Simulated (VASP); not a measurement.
# Ti3O2 (Cmmm) in VASP: single point with PBE

Aim: the single point of Ti3O2 with PBE.

Program: VASP 6.6.1. These are calculated values, not measurements. Logs are shortened: lines on timing, memory, paths and dates and some standing lists are left out, and cuts for length are marked.

## 1. The cell of the first run

Symmetry: Cmmm, No. 65, orthorhombic system. The conventional cell has a = 5.876 Å, b = 6.639 Å, c = 3.330 Å, α = 90.00°, β = 90.00°, γ = 90.00°. Ti (site symmetry 2/m) has 4 Ti at 2.22 to 2.94 Å and 6 O at 2.22 to 2.77 Å within 3.0 Å. Ti (site symmetry mmm) has 4 Ti at 2.22 Å and 2 O at 2.94 Å within 3.0 Å. Within 2.2 Å of O (site symmetry mmm) lie 2 O at 1.66 Å. O (site symmetry mmm) has 2 O at 1.66 Å and 4 Ti at 2.22 Å within 2.3 Å.

The cell was generated, and may not be a known phase.

## 2. Single point, PBE, collinear spin

The input, INCAR:

```
SYSTEM = Ti3O2
PREC     = Accurate       ! precision mode
ENCUT    = 520            ! plane-wave cutoff, eV
EDIFF    = 1E-6           ! SCF threshold, eV
ISMEAR   = 0              ! smearing method
SIGMA    = 0.1            ! smearing width, eV
LREAL    = .FALSE.        ! projectors in reciprocal space
LASPH    = .TRUE.         ! aspherical terms in the spheres
NELM     = 150            ! most SCF steps
ALGO     = Normal         ! electronic algorithm
ISIF     = 2              ! what is computed and relaxed
LWAVE    = .FALSE.        ! write WAVECAR
LCHARG   = .TRUE.         ! write CHGCAR
ISPIN    = 2              ! spin polarisation
MAGMOM   = -1 -1 1 0 0    ! initial moments
LORBIT   = 11             ! projections on sites
LMAXMIX  = 4              ! l up to which the mixer works
GGA      = PE             ! functional
LELF     = .TRUE.         ! ELF
LVHAR    = .TRUE.       
NBANDS   = 36             ! bands
```

The input, KPOINTS:

```
regular mesh
0
G
  4 4 6
  0 0 0
```

The input, POSCAR:

```
Ti3O2
1.0
    2.9380209100     -3.3194537300      0.0000000000
    2.9380209100      3.3194537300      0.0000000000
    0.0000000000      0.0000000000      3.3296530800
Ti O
3 2
Direct
    0.0000000000      0.5000000000      0.0000000000
    0.5000000000      0.0000000000      0.0000000000
    0.0000000000      0.0000000000      0.0000000000
    0.5000000000      0.5000000000      0.5000000000
    0.5000000000      0.5000000000      0.0000000000
```

Potentials or basis: VASP PAW PBE potentials, release 64 (Ti_sv, O).

On the command line:

```console
> cat potpaw_PBE.64/Ti_sv/POTCAR potpaw_PBE.64/O/POTCAR > POTCAR
> mpirun -np 1 vasp_std > vasp.out
```

OUTCAR:

```text
SYSTEM = Ti3O2
   PREC = Accurate
   ENCUT = 520
   EDIFF = 1E-6
   ISMEAR = 0
   LREAL = .FALSE.
   LASPH = .TRUE.
   NELM = 150
   ISIF = 2
   ISPIN = 2
   LORBIT = 11
   GGA = PE

 ion  position               nearest neighbor table
   1  0.000  0.500  0.000-   3 2.22   5 2.22   3 2.22   5 2.22
   2  0.500  0.000  0.000-   3 2.22   5 2.22   5 2.22   3 2.22
   3  0.000  0.000  0.000-   1 2.22   2 2.22   1 2.22   2 2.22
   4  0.500  0.500  0.500-   5 1.66   5 1.66
   5  0.500  0.500  0.000-   4 1.66   4 1.66   1 2.22   2 2.22   2 2.22   1 2.22

  LATTYP: Found a base centered orthorhombic cell.
 ALAT       =     5.8760418200
 B/A-ratio  =     1.1298264484
 C/A-ratio  =     0.5666489760

  Lattice vectors:

 A1 = (   2.9380209100,  -3.3194537300,   0.0000000000)
 A2 = (   2.9380209100,   3.3194537300,   0.0000000000)
 A3 = (   0.0000000000,   0.0000000000,   3.3296530800)

Analysis of symmetry for initial positions (statically):
=====================================================================
 Subroutine PRICEL returns:
 Original cell was already a primitive cell.

 Routine SETGRP: Setting up the symmetry group for a
 base centered orthorhombic supercell.

 Subroutine GETGRP returns: Found  8 space group operations
 (whereof  8 operations were pure point group operations)
 out of a pool of  8 trial point group operations.

The static configuration has the point symmetry D_2h.

Analysis of symmetry for dynamics (positions and initial velocities):
=====================================================================
 Subroutine PRICEL returns:
 Original cell was already a primitive cell.

 Routine SETGRP: Setting up the symmetry group for a
 base centered orthorhombic supercell.

 Subroutine GETGRP returns: Found  8 space group operations
 (whereof  8 operations were pure point group operations)
 out of a pool of  8 trial point group operations.

The dynamic configuration has the point symmetry D_2h.

Analysis of structural, dynamic, and magnetic symmetry:
=====================================================================
 Subroutine PRICEL returns:
 Original cell was already a primitive cell.

 Routine SETGRP: Setting up the symmetry group for a
 base centered orthorhombic supercell.

 Subroutine GETGRP returns: Found  8 space group operations
 (whereof  8 operations were pure point group operations)
[... 136 lines left out ...]
   IVDW    =     0    specifies the selected vdW correction
   LEPSILON=     F    determine dielectric tensor
   LRPA    =     F    only Hartree local field effects (RPA)
 spin polarized calculation
 Gauss-broadening in eV      SIGMA  =   0.10
  energy-cutoff  :      520.00
  volume of cell :       64.95
 maximum number of plane-waves:      1772
 NGX is ok and might be reduce to    36
   NGX = 17   NGY = 17   NGZ = 13

 number of electron      47.9999993 magnetization      -0.0002952

 number of electron      47.9999993 magnetization       0.0001046

 Free energy of the ion-electron system (eV)
  ---------------------------------------------------
  ext. energy  EPLUGINS =         0.00000000
  ---------------------------------------------------
  free energy    TOTEN  =       -30.80664859 eV

  energy without entropy =      -30.78425492  energy(sigma->0) =      -30.79545176

 E-fermi :   7.7361     XC(G=0): -11.4771

 val. band max:        7.7204484563   @ k =   0.2500   0.2500   0.5000
 cond. band min:       7.7644559705   @ k =  -0.2500   0.2500   0.5000
 fundamental gap:      0.0440075142
 Fermi energy:         7.7361350694

 spin component 1

 k-point     1 :       0.0000    0.0000    0.0000
  band No.  band energies     occupation
      1     -49.1069      1.00000
      2     -48.9152      1.00000
      3     -47.5289      1.00000
      4     -26.3608      1.00000
      5     -26.1619      1.00000
      6     -25.4786      1.00000
[... 925 lines left out ...]
     35      12.6839      0.00000
     36      12.8703      0.00000

 [... further k-points ...]

 spin component 2

 k-point     1 :       0.0000    0.0000    0.0000
  band No.  band energies     occupation
      1     -49.1068      1.00000
      2     -48.9151      1.00000
      3     -47.5289      1.00000
      4     -26.3607      1.00000
      5     -26.1618      1.00000
      6     -25.4786      1.00000
[... 925 lines left out ...]
     35      12.6839      0.00000
     36      12.8704      0.00000

 [... further k-points ...]

------------------------ aborting loop because EDIFF is reached ----------------------------------------

  FORCE on cell =-STRESS in cart. coord.  units (eV):
  Direction    XX          YY          ZZ          XY          YZ          ZX
  --------------------------------------------------------------------------------------
  -------------------------------------------------------------------------------------
  Total        5.4363537      4.3112814      9.7909800     -0.0000000      0.0000000      0.0000000
  in kB      134.1120506    106.3570946    241.5384418     -0.0000000      0.0000000      0.0000000
  external PRESSURE =     160.6691957 kB  Pullay stress =       0.0000000 kB

 VOLUME and BASIS-vectors are now :
 -----------------------------------------------------------------------------
  energy-cutoff  :      520.00
  volume of cell :       64.95
      direct lattice vectors                 reciprocal lattice vectors
     2.938020910 -3.319453730  0.000000000     0.170182587 -0.150627194  0.000000000
     2.938020910  3.319453730  0.000000000     0.170182587  0.150627194  0.000000000
     0.000000000  0.000000000  3.329653080     0.000000000  0.000000000  0.300331589

 POSITION                                       TOTAL-FORCE (eV/Angst)
 -----------------------------------------------------------------------------------
      1.46901      1.65973      0.00000        -0.000000      0.000000      0.000000
      1.46901     -1.65973      0.00000         0.000000     -0.000000      0.000000
      0.00000      0.00000      0.00000        -0.000000      0.000000      0.000000
      2.93802      0.00000      1.66483        -0.000000      0.000000      0.000000
      2.93802      0.00000      0.00000         0.000000     -0.000000      0.000000
 -----------------------------------------------------------------------------------
    total drift:                                0.000000     -0.000000     -0.000000

  FREE ENERGIE OF THE ION-ELECTRON SYSTEM (eV)
  ---------------------------------------------------
  free  energy   TOTEN  =       -30.8066485893 eV

  energy  without entropy=      -30.7842549229  energy(sigma->0) =      -30.79545176

 total charge

# of ion       s       p       d       tot
------------------------------------------
    1        2.186   6.058   2.212  10.456
    2        2.186   6.058   2.212  10.456
    3        2.290   6.077   2.552  10.919
    4        1.654   3.180   0.000   4.834
    5        1.610   3.342   0.000   4.952
--------------------------------------------------
tot          9.926  24.715   6.976  41.617

 magnetization (x)

# of ion       s       p       d       tot
------------------------------------------
    1       -0.000   0.000   0.000   0.000
    2       -0.000   0.000   0.000   0.000
    3        0.000   0.000   0.000   0.000
    4       -0.000  -0.000   0.000  -0.000
    5       -0.000  -0.000   0.000  -0.000
--------------------------------------------------
tot         -0.000  -0.000   0.000   0.000
```

OSZICAR:

```text
N       E                     dE             d eps       ncg     rms          rms(c)
DAV:   1     0.668413666311E+03    0.66841E+03   -0.23154E+04  4032   0.162E+03
DAV:   2     0.570888383266E+02   -0.61132E+03   -0.57772E+03  4128   0.499E+02
DAV:   3    -0.274080390971E+02   -0.84497E+02   -0.77434E+02  6136   0.168E+02
DAV:   4    -0.341159216233E+02   -0.67079E+01   -0.64791E+01  5748   0.461E+01
DAV:   5    -0.344823606680E+02   -0.36644E+00   -0.36473E+00  5864   0.886E+00    0.215E+01
DAV:   6    -0.346642044074E+02   -0.18184E+00   -0.32229E+01  5860   0.629E+01    0.188E+01
DAV:   7    -0.312143672231E+02    0.34498E+01   -0.18176E+01  5604   0.345E+01    0.775E+00
DAV:   8    -0.308035192957E+02    0.41085E+00   -0.17454E+00  5416   0.100E+01    0.365E+00
DAV:   9    -0.307991953021E+02    0.43240E-02   -0.30726E-01  6028   0.426E+00    0.146E+00
DAV:  10    -0.308077252201E+02   -0.85299E-02   -0.85062E-02  5280   0.287E+00    0.797E-01
DAV:  11    -0.308073781880E+02    0.34703E-03   -0.36569E-02  5548   0.165E+00    0.425E-01
DAV:  12    -0.308065943230E+02    0.78387E-03   -0.55516E-03  5524   0.522E-01    0.154E-01
DAV:  13    -0.308066208600E+02   -0.26537E-04   -0.10056E-03  5588   0.195E-01    0.602E-02
DAV:  14    -0.308066410042E+02   -0.20144E-04   -0.16350E-04  5836   0.103E-01    0.265E-02
DAV:  15    -0.308066505761E+02   -0.95719E-05   -0.28975E-05  4832   0.355E-02    0.152E-02
DAV:  16    -0.308066483658E+02    0.22103E-05   -0.10179E-05  5628   0.196E-02    0.678E-03
DAV:  17    -0.308066485893E+02   -0.22346E-06   -0.11582E-06  3232   0.817E-03
   1 F= -.30806649E+02 E0= -.30795452E+02  d E =-.223937E-01  mag=     0.0000
```

Run time: 4.8 min. Hardware: 1 thread of AMD EPYC 7R43 (Zen 3), shared host; peak memory 0.23 GiB.

Results:

| Property | Result |
| --- | --- |
| Free energy | -30.8066 eV |
| Pressure | 16.1 GPa |
| Band gap on the k mesh | zero (filled and empty bands overlap) |
| Net moment | 0.00 μB per cell |
| Valence electrons inside the program's atomic spheres | Ti 10.46, 10.92 (each value once); O 4.83, 4.95 |

Caveat: the stress differs along the axes, from 11 to 24 GPa.

The gap in the log of VASP goes by the Fermi energy; the results here count the filled bands.